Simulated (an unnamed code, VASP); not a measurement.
# CuH2: VASP beside the unnamed code

The input INCAR:

```
  ALGO = Normal
  EDIFF = 1E-6
  EDIFFG = -0.01
  ENCUT = 600
  GGA = PE
  IBRION = 2
  ISIF = 3
  ISMEAR = 0
  LASPH = T
  LCHARG = F
  LREAL = F
  LWAVE = F
  NELM = 80
  NSW = 100
  PREC = Accurate
  SIGMA = 0.1
```

File KPOINTS:

```
k-points
0
Gamma
  8 8 16
```

File POSCAR:

```
CuH2
1.0
    4.7838267671      0.0000000000      0.0000000000
    0.0000000000      4.7875818551      0.0000000000
    0.0000000000      0.0000000000      2.3935356081
Cu H
2 4
Direct
    0.0000000000      0.0000000000      0.0000000000
    0.5000000000      0.5000000000      0.5000000000
    0.6652650311      0.6649055878      0.0000000000
    0.8347349689      0.1649055878      0.5000000000
    0.1652650311      0.8350944122      0.5000000000
    0.3347349689      0.3350944122      0.0000000000
```

Input for the unnamed code:

```yaml
crystal:
  lattice:
    - [4.7838267671, 0.0, 0.0]
    - [0.0, 4.7875818551, 0.0]
    - [0.0, 0.0, 2.3935356081]
  atoms:
    - { symbol: Cu, position: [0.0, 0.0, 0.0] }
    - { symbol: Cu, position: [0.5, 0.5, 0.5] }
    - { symbol: H, position: [0.6652650311, 0.6649055878, 0.0] }
    - { symbol: H, position: [0.8347349689, 0.1649055878, 0.5] }
    - { symbol: H, position: [0.1652650311, 0.8350944122, 0.5] }
    - { symbol: H, position: [0.3347349689, 0.3350944122, 0.0] }
basis:
  ecutwfc: 420
kpoints:
  mp_grid: { grid: [8, 8, 16] }
hamiltonian:
  xc: pbe
scf:
  occupations: { method: gaussian, width: 0.1 }
output:
  forces: true
  stress: true
  eigenvalues: true
  write_density: true
  write_potential: true
  elf: true
  volumetric_format: npy
relax:
  adjacent_minimum: "off"
  f_tol: 0.01
  max_steps: 80
  cell: { stress_tol: 0.05 }
```

Change from the starting cell: ordered vacancies on the cation sites of nickel arsenide (Pnnm, No. 58).

Alike in both runs: task relaxation of cell and atoms; functional PBE; k mesh 8 × 8 × 16; occupations gaussian, width 0.1 eV; no spin polarisation.

```csv
,VASP,unnamed code
version,VASP 6.6.1,unnamed code
potentials or method,"VASP PAW PBE potentials, release 64 (Cu, H)","scalar-relativistic, plane waves, PAW"
plane-wave cutoff (eV),600,420
valence electrons in the cell,26,42
```

```tsv
	VASP	unnamed code	unnamed code less VASP
gap on the k mesh at the Fermi level, each at its own relaxed structure (eV)	none	none	-
relaxed volume (Å³/atom)	9.15	9.14	-0.016
relaxed length of the cell vector where the two differ most in proportion (Å)	2.397	2.394	-0.0034
```

A gap of «none» marks a metal or a gap that the smearing closes. VASP's potentials hold 26 valence electrons a cell and the unnamed code's 42, so a difference there can come from the potentials and not from the codes.

Cost of the runs:

- unnamed code: 29 s of wall time on 1 thread of an Intel Xeon at 2.7 GHz, started by `dft run input.yaml --threads 1 --pin off --max-ram 2560MiB --backend cpu --events-out ev --progress --plain --runs-dir out`.

Each run was timed once on a host shared with other jobs, which can slow it. The unnamed code's time covers its whole relaxation, of 2 steps. The unnamed code was a development build. These times show the scale of the cost.
